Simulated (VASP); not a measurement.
# Fe (P6_3/mmc) in VASP: a series of runs

The runs below take Fe through single point, with PBEsol.

All numbers are computed with VASP 6.6.1; they aren't measurements. Logs are shortened: lines on timing, memory, paths and dates and some standing lists are left out, and cuts for length are marked.

## (1) The cell of the first run

Symmetry: P6_3/mmc, No. 194, hexagonal system. Conventional cell: a = 2.387 Å, b = 2.387 Å, c = 7.683 Å, α = 90.00°, β = 90.00°, γ = 120.00°. Within 3.1 Å of Fe (site symmetry -3m) lie 12 Fe at 2.36 to 2.39 Å. Within 3.1 Å of Fe (site symmetry -6m2) lie 12 Fe at 2.36 to 2.39 Å.

This isn't the form of Fe at room conditions, which is bcc.

## (2) Single point, PBEsol (9.48 Å³/atom)

The input, INCAR:

```
  PREC = Accurate
  ENCUT = 520
  EDIFF = 1E-7
  ISMEAR = -1
  SIGMA = 0.1
  LREAL = F
  LASPH = T
  NELM = 60
  ALGO = Normal
  ISIF = 2
  LWAVE = F
  LCHARG = F
  GGA = PS
  NBANDS = 24
```

The input, KPOINTS:

```
regular mesh
0
Gamma
  20 20 6
```

The input, POSCAR:

```
Fe
1.0
    2.3867834951      0.0000000000      0.0000000000
   -1.1933917476      2.0670151401      0.0000000000
    0.0000000000      0.0000000000      7.6830303787
Fe
4
Direct
    0.0000000000      1.0000000000      0.0000000000
    0.0000000000      1.0000000000      0.5000000000
    0.3333333333      0.6666666667      0.2500000000
    0.6666666667      0.3333333333      0.7500000000
```

Potentials or basis: VASP PAW PBE potentials, release 64 (Fe).

Started as:

```
$ cat potpaw_PBE.64/Fe/POTCAR > POTCAR
$ mpirun -np 1 vasp_std > vasp.out
```

OUTCAR:

```text
PREC = Accurate
   ENCUT = 520
   EDIFF = 1E-7
   ISMEAR = -1
   LREAL = F
   LASPH = T
   NELM = 60
   ISIF = 2
   GGA = PS

 ion  position               nearest neighbor table
   1  0.000  0.000  0.000-   3 2.36   4 2.36   4 2.36   3 2.36   4 2.36   3 2.36
   2  0.000  0.000  0.500-   3 2.36   4 2.36   4 2.36   3 2.36   4 2.36   3 2.36
   3  0.333  0.667  0.250-   1 2.36   2 2.36   1 2.36   2 2.36   1 2.36   2 2.36
   4  0.667  0.333  0.750-   1 2.36   2 2.36   1 2.36   2 2.36   1 2.36   2 2.36

  LATTYP: Found a hexagonal cell.
 ALAT       =     2.3867834951
 C/A-ratio  =     3.2189892357

  Lattice vectors:

 A1 = (   2.3867834951,   0.0000000000,   0.0000000000)
 A2 = (  -1.1933917476,   2.0670151401,   0.0000000000)
 A3 = (   0.0000000000,   0.0000000000,   7.6830303787)

Analysis of symmetry for initial positions (statically):
=====================================================================
 Subroutine PRICEL returns:
 Original cell was already a primitive cell.

 Routine SETGRP: Setting up the symmetry group for a
 hexagonal supercell.

 Subroutine GETGRP returns: Found 24 space group operations
 (whereof 12 operations were pure point group operations)
 out of a pool of 24 trial point group operations.

The static configuration has the point symmetry D_3d.
 The point group associated with its full space group is D_6h.

Analysis of symmetry for dynamics (positions and initial velocities):
=====================================================================
 Subroutine PRICEL returns:
 Original cell was already a primitive cell.

 Routine SETGRP: Setting up the symmetry group for a
 hexagonal supercell.

 Subroutine GETGRP returns: Found 24 space group operations
 (whereof 12 operations were pure point group operations)
 out of a pool of 24 trial point group operations.

The dynamic configuration has the point symmetry D_3d.
 The point group associated with its full space group is D_6h.

 Subroutine INISYM returns: Found 24 space group operations
 (whereof 12 operations are pure point group operations),
 and found     1 'primitive' translations

----------------------------------------------------------------------------------------

                                     Primitive cell

  volume of cell :      37.9044

  direct lattice vectors                    reciprocal lattice vectors
     2.386783495  0.000000000  0.000000000     0.418973904  0.241894697  0.000000000
    -1.193391748  2.067015140  0.000000000     0.000000000  0.483789393  0.000000000
     0.000000000  0.000000000  7.683030379     0.000000000  0.000000000  0.130156976

  length of vectors
     2.386783495  2.386783495  7.683030379     0.483789393  0.483789393  0.130156976

  position of ions in fractional coordinates (direct lattice)
     0.000000000  0.000000000  0.000000000
     0.000000000  0.000000000  0.500000000
     0.333333333  0.666666667  0.250000000
     0.666666667  0.333333333  0.750000000

  ion indices of the primitive-cell ions
   primitive index   ion index
                 1           1
                 2           2
                 3           3
                 4           4

----------------------------------------------------------------------------------------

 KPOINTS: regular mesh

Automatic generation of k-mesh.
 Grid dimensions read from file:
 generate k-points for:   20   20    6

 Generating k-lattice:

  Cartesian coordinates                     Fractional coordinates (reciprocal lattice)
     0.020948695  0.012094735  0.000000000     0.050000000  0.000000000  0.000000000
     0.000000000  0.024189470  0.000000000     0.000000000  0.050000000  0.000000000
     0.000000000  0.000000000  0.021692829     0.000000000  0.000000000  0.166666667

  Length of vectors
     0.024189470  0.024189470  0.021692829

  Shift w.r.t. Gamma in fractional coordinates (k-lattice)
     0.000000000  0.000000000  0.000000000

 Subroutine IBZKPT returns following result:
 ===========================================

 Found    176 irreducible k-points:

 Following reciprocal coordinates:
            Coordinates               Weight
  0.000000  0.000000  0.000000      1.000000
  0.050000 -0.000000  0.000000      6.000000
  0.100000 -0.000000  0.000000      6.000000
  0.150000 -0.000000  0.000000      6.000000
  0.200000 -0.000000  0.000000      6.000000
  0.250000 -0.000000  0.000000      6.000000
[... 16 lines left out ...]
  0.200000  0.100000  0.000000     12.000000
  0.250000  0.100000  0.000000     12.000000
 [... further k-points ...]
   k-points           NKPTS =    176   k-points in BZ     NKDIM =    176   number of bands    NBANDS=     24
   number of dos      NEDOS =    301   number of ions     NIONS =      4
   total plane-waves  NPLWV =  19440
   dimension x,y,z NGX =    18 NGY =   18 NGZ =   60
   dimension x,y,z NGXF=    36 NGYF=   36 NGZF=  120
   ions per type =               4
   NGX,Y,Z   is equivalent  to a cutoff of  12.54, 12.54, 12.98 a.u.
   NGXF,Y,Z  is equivalent  to a cutoff of  25.07, 25.07, 25.97 a.u.
 SYSTEM =  unknown system
   PREC   = accura    normal or accurate (medium, high low for compatibility)
   ISTART =      0    job   : 0-new  1-cont  2-samecut
   ICHARG =      2    charge: 1-file 2-atom 10-const
   ISPIN  =      1    spin polarized calculation?
   LNONCOLLINEAR =      F non collinear calculations
   LSORBIT =      F    spin-orbit coupling
   LASPH  =      T    aspherical Exc in radial PAW
   ENCUT  =  520.0 eV  38.22 Ry    6.18 a.u.   4.44  4.44 14.29*2*pi/ulx,y,z
   NELM   =     60;   NELMIN=  2; NELMDL= -5     # of ELM steps
   EDIFF  = 0.1E-06   stopping-criterion for ELM
   LREAL  =      F    real-space projection
   EDIFFG = 0.1E-05   stopping-criterion for IOM
   NSW    =      0    number of steps for IOM
   IBRION =     -1    ionic relax: 0-MD 1-quasi-New 2-CG
   NFREE  =      0    steps in history (QN), initial steepest desc. (CG)
   ISIF   =      2    stress and relaxation
   ISYM   =      2    0-nonsym 1-usesym 2-fastsym
   POTIM  = 0.5000    time-step for ionic-motion
   TEBEG  =    0.0;   TEEND  =   0.0 temperature during run
   PSTRESS=    0.0 pullay stress
   NELECT =      32.0000    total number of electrons
   NUPDOWN=      -1.0000    fix difference up-down
   EMIN   =  10.00;   EMAX   =-10.00  energy-range for DOS
   EFERMI =   0.00;   METHOD = LEGACY
   ISMEAR =    -1;   SIGMA  =   0.10  broadening in eV -4-tet -1-fermi 0-gaus
   EFERMI_NEDOS =   21; number of points for ismear=-14 and -15
   IALGO  =     38    algorithm
   IMIX   =      4    mixing-type and parameters
     AMIX     =   0.40;   BMIX     =  1.00
     AMIX_MAG =   1.60;   BMIX_MAG =  1.00
  volume/ion in A,a.u.               =       9.48        63.95
  Fermi-wavevector in a.u.,A,eV,Ry     =   1.547254  2.923887 32.572298  2.393996
  Thomas-Fermi vector in A             =   2.652374
   LORBIT       =      0    0 simple, 1 ext, 2 COOP (PROOUT), +10 PAW based schemes
   GGA     = PS    functional components
   LHFCALC =     F    Hartree Fock is set to
   AEXX    =    0.0000 exact exchange contribution
   IVDW    =     0    specifies the selected vdW correction
   LEPSILON=     F    determine dielectric tensor
   LRPA    =     F    only Hartree local field effects (RPA)
 non-spin polarized calculation
  energy-cutoff  :      520.00
  volume of cell :       37.90
 maximum number of plane-waves:      1049
 NGX is ok and might be reduce to    18
   NGX =  9   NGY =  9   NGZ = 29

 number of electron      31.9999970 magnetization

 Free energy of the ion-electron system (eV)
  ---------------------------------------------------
  ext. energy  EPLUGINS =         0.00000000
  ---------------------------------------------------
  free energy    TOTEN  =       -35.54821574 eV

  energy without entropy =      -35.34606164  energy(sigma->0) =      -35.44713869

 E-fermi :   7.5851     XC(G=0): -14.3828

 val. band max:        7.5844261144   @ k =   0.0500   0.0500   0.1667
 cond. band min:       7.5869246899   @ k =   0.3000  -0.0000   0.1667
 fundamental gap:      0.0024985755
 Fermi energy:         7.5850766192

 k-point     1 :       0.0000    0.0000    0.0000
  band No.  band energies     occupation
      1      -1.7866      2.00000
      2       0.7026      2.00000
      3       0.7107      2.00000
      4       2.2030      2.00000
      5       5.2129      2.00000
      6       5.2159      2.00000
[... 16 lines left out ...]
     23       8.5887      0.00009
     24       8.5887      0.00009

 k-point     2 :       0.0500   -0.0000    0.0000
  band No.  band energies     occupation
      1      -1.6863      2.00000
      2       0.7880      2.00000
      3       0.7955      2.00000
      4       2.2744      2.00000
      5       5.1104      2.00000
      6       5.1666      2.00000
[... 16 lines left out ...]
     23       8.5966      0.00008
     24       9.2623      0.00000

 k-point     3 :       0.1000   -0.0000    0.0000
  band No.  band energies     occupation
      1      -1.3900      2.00000
      2       1.0339      2.00000
      3       1.0396      2.00000
      4       2.4775      2.00000
      5       4.8826      2.00000
      6       5.0367      2.00000
[... 16 lines left out ...]
     23       8.6194      0.00006
     24      10.2772      0.00000

 k-point     4 :       0.1500   -0.0000    0.0000
  band No.  band energies     occupation
      1      -0.9129      2.00000
      2       1.4050      2.00000
      3       1.4071      2.00000
      4       2.7759      2.00000
      5       4.6279      2.00000
      6       4.8578      2.00000
[... 16 lines left out ...]
     23       8.6536      0.00005
     24      11.3828      0.00000

 k-point     5 :       0.2000   -0.0000    0.0000
  band No.  band energies     occupation
      1      -0.2835      2.00000
      2       1.8237      2.00000
      3       1.8277      2.00000
      4       3.0944      2.00000
      5       4.4118      2.00000
      6       4.6165      2.00000
[... 16 lines left out ...]
     23       8.6933      0.00003
     24      12.5518      0.00000

 k-point     6 :       0.2500   -0.0000    0.0000
  band No.  band energies     occupation
      1       0.4499      2.00000
      2       2.1705      2.00000
      3       2.1788      2.00000
      4       3.3020      2.00000
      5       4.3020      2.00000
      6       4.3022      2.00000
[... 16 lines left out ...]
     23       8.8037      0.00001
     24      13.7693      0.00000
[... 379 lines left out ...]
 k-point    21 :       0.1000    0.1000    0.0000
  band No.  band energies     occupation
      1      -0.6342      2.00000
      2       1.6134      2.00000
      3       1.6139      2.00000
      4       2.9459      2.00000
      5       4.5152      2.00000
      6       4.8208      2.00000
[... 16 lines left out ...]
     23       8.7881      0.00001
     24      11.9254      0.00000

 k-point    22 :       0.1500    0.1000    0.0000
  band No.  band energies     occupation
      1      -0.0171      2.00000
      2       2.0105      2.00000
      3       2.0146      2.00000
      4       3.2565      2.00000
      5       4.3337      2.00000
      6       4.5195      2.00000
[... 16 lines left out ...]
     23       8.9627      0.00000
     24      13.0009      0.00000

 k-point    23 :       0.2000    0.1000    0.0000
  band No.  band energies     occupation
      1       0.7054      2.00000
      2       2.3493      2.00000
      3       2.3564      2.00000
      4       3.4713      2.00000
      5       4.1704      2.00000
      6       4.2611      2.00000
[... 16 lines left out ...]
     23       9.1844      0.00000
     24      14.1626      0.00000

 k-point    24 :       0.2500    0.1000    0.0000
  band No.  band energies     occupation
      1       1.4551      2.00000
      2       2.5198      2.00000
      3       2.5380      2.00000
      4       3.4521      2.00000
      5       3.9443      2.00000
      6       4.2992      2.00000
[... 16 lines left out ...]
     23       9.4685      0.00000
     24      15.3780      0.00000

 [... further k-points ...]
[... 5 lines left out ...]
  --------------------------------------------------------------------------------------
  -------------------------------------------------------------------------------------
  Total        3.2336151      3.2336151      3.2694467     -0.0000000      0.0000000      0.0000000
  in kB      136.6814819    136.6814819    138.1960430     -0.0000000      0.0000000      0.0000000
  external PRESSURE =     137.1863356 kB  Pullay stress =       0.0000000 kB

 VOLUME and BASIS-vectors are now :
 -----------------------------------------------------------------------------
  energy-cutoff  :      520.00
  volume of cell :       37.90
      direct lattice vectors                 reciprocal lattice vectors
     2.386783495  0.000000000  0.000000000     0.418973904  0.241894697  0.000000000
    -1.193391748  2.067015140  0.000000000     0.000000000  0.483789393  0.000000000
     0.000000000  0.000000000  7.683030379     0.000000000  0.000000000  0.130156976

 POSITION                                       TOTAL-FORCE (eV/Angst)
 -----------------------------------------------------------------------------------
      0.00000      0.00000      0.00000        -0.000000      0.000000      0.000000
      0.00000      0.00000      3.84152        -0.000000      0.000000      0.000000
     -0.00000      1.37801      1.92076        -0.000000      0.000000      0.000000
      1.19339      0.68901      5.76227         0.000000     -0.000000     -0.000000
 -----------------------------------------------------------------------------------
    total drift:                                0.000000     -0.000000      0.000000

  FREE ENERGIE OF THE ION-ELECTRON SYSTEM (eV)
  ---------------------------------------------------
  free  energy   TOTEN  =       -35.5482157439 eV

  energy  without entropy=      -35.3460616441  energy(sigma->0) =      -35.44713869
```

It took 2.1 min on 1 thread of Intel Xeon Platinum 8375C at 2.90GHz (Ice Lake), shared host; peak memory 0.24 GiB.

What came out:

```yaml
Free_energy: -35.5482 eV
Pressure: 13.7 GPa
Band_gap_on_the_k_mesh: zero (bands 16 and 17 overlap by 1.90 eV)
```

Caveat: the cell stands under pressure; the PAW data sets were made with another functional, which shifts forces and pressure a little; the run has no spin polarisation. Spin polarisation is off, so any magnetic state and its effect on volume and gap are missing.

## (3) Single point, PBEsol (9.87 Å³/atom)

This run uses another cell than the first one, of 9.87 Å³/atom.

The input, INCAR:

```
SYSTEM = Fe
  PREC = Accurate
  ENCUT = 520
  EDIFF = 1E-6
  ISMEAR = -1
  SIGMA = 0.1
  LREAL = .False.
  LASPH = .True.
  NELM = 60
  ALGO = Normal
  ISIF = 2
  LWAVE = .False.
  LCHARG = .True.
  GGA = PS
  LELF = .True.
  LVHAR = .True.
  NBANDS = 24
```

The input, KPOINTS:

```
Automatic mesh
0
Gamma
  20 20 6
  0 0 0
```

The input, POSCAR:

```
Fe
1.0
    2.4194832228      0.0000000000      0.0000000000
   -1.2097416114      2.0953339350      0.0000000000
    0.0000000000      0.0000000000      7.7882904502
Fe
4
Direct
    0.0000000000      1.0000000000      0.0000000000
    0.0000000000      1.0000000000      0.5000000000
    0.3333333333      0.6666666667      0.2500000000
    0.6666666667      0.3333333333      0.7500000000
```

Potentials or basis: VASP PAW PBE potentials, release 64 (Fe).

Started as:

```
$ cat potpaw_PBE.64/Fe/POTCAR > POTCAR
$ mpirun -np 1 vasp_std > vasp.out
```

OUTCAR:

```text
SYSTEM = Fe
   PREC = Accurate
   ENCUT = 520
   EDIFF = 1E-6
   ISMEAR = -1
   LREAL = .False.
   LASPH = .True.
   NELM = 60
   ISIF = 2
   GGA = PS

 ion  position               nearest neighbor table
   1  0.000  0.000  0.000-   3 2.40   4 2.40   4 2.40   3 2.40   4 2.40   3 2.40
   2  0.000  0.000  0.500-   3 2.40   4 2.40   4 2.40   3 2.40   4 2.40   3 2.40
   3  0.333  0.667  0.250-   1 2.40   2 2.40   1 2.40   2 2.40   1 2.40   2 2.40
   4  0.667  0.333  0.750-   1 2.40   2 2.40   1 2.40   2 2.40   1 2.40   2 2.40

  LATTYP: Found a hexagonal cell.
 ALAT       =     2.4194832228
 C/A-ratio  =     3.2189892357
[... 848 lines left out ...]
  --------------------------------------------------------------------------------------
  -------------------------------------------------------------------------------------
  Total       -0.0991637     -0.0991637     -0.1186177      0.0000000      0.0000000      0.0000000
  in kB       -4.0238813     -4.0238813     -4.8132925      0.0000000      0.0000000      0.0000000
  external PRESSURE =      -4.2870183 kB  Pullay stress =       0.0000000 kB

 VOLUME and BASIS-vectors are now :
 -----------------------------------------------------------------------------
  energy-cutoff  :      520.00
  volume of cell :       39.48
      direct lattice vectors                 reciprocal lattice vectors
     2.419483223  0.000000000  0.000000000     0.413311401  0.238625449  0.000000000
    -1.209741611  2.095333935  0.000000000     0.000000000  0.477250897  0.000000000
     0.000000000  0.000000000  7.788290450     0.000000000  0.000000000  0.128397882

 POSITION                                       TOTAL-FORCE (eV/Angst)
 -----------------------------------------------------------------------------------
      0.00000      0.00000      0.00000        -0.000000     -0.000000     -0.000000
      0.00000      0.00000      3.89415        -0.000000     -0.000000     -0.000000
     -0.00000      1.39689      1.94707        -0.000000      0.000000      0.000000
      1.20974      0.69844      5.84122         0.000000     -0.000000     -0.000000
 -----------------------------------------------------------------------------------
    total drift:                                0.000000     -0.000000      0.000000

  FREE ENERGIE OF THE ION-ELECTRON SYSTEM (eV)
  ---------------------------------------------------
  free  energy   TOTEN  =       -35.6110613876 eV

  energy  without entropy=      -35.3975047467  energy(sigma->0) =      -35.50428307
```

stdout:

```text
POSCAR found type information on POSCAR Fe
 POSCAR found :  1 types and       4 ions
 scaLAPACK will be used
 -----------------------------------------------------------------------------
|                                                                             |
|                                                                             |
|     You enforced a specific xc type in the INCAR file but a different       |
|     I HOPE YOU KNOW WHAT YOU ARE DOING!                                     |
|                                                                             |
 -----------------------------------------------------------------------------

 LDA part: xc-table for (Slater+PW92), standard interpolation
 POSCAR, INCAR and KPOINTS ok, starting setup
 FFT: planning ... GRIDC
 FFT: planning ... GRID_SOFT
 FFT: planning ... GRID
 WAVECAR not read
 entering main loop
```

Run time: 2.3 min. Hardware: 1 thread of Intel Xeon Platinum 8375C at 2.90GHz (Ice Lake), shared host; peak memory 0.24 GiB.

Results:

```yaml
Free_energy: -35.6111 eV
Pressure: -0.4 GPa
Band_gap_on_the_k_mesh: zero (bands 16 and 17 overlap by 1.79 eV)
```

Stress tensor (GPa, compression positive):
```
-0.40  0.00  0.00
 0.00 -0.40  0.00
 0.00  0.00 -0.48
```

Caveat: the PAW data sets were made with another functional, which shifts forces and pressure a little; the run has no spin polarisation. Spin polarisation is off, so any magnetic state and its effect on volume and gap are missing.

(Continued in part 2 of 2.)
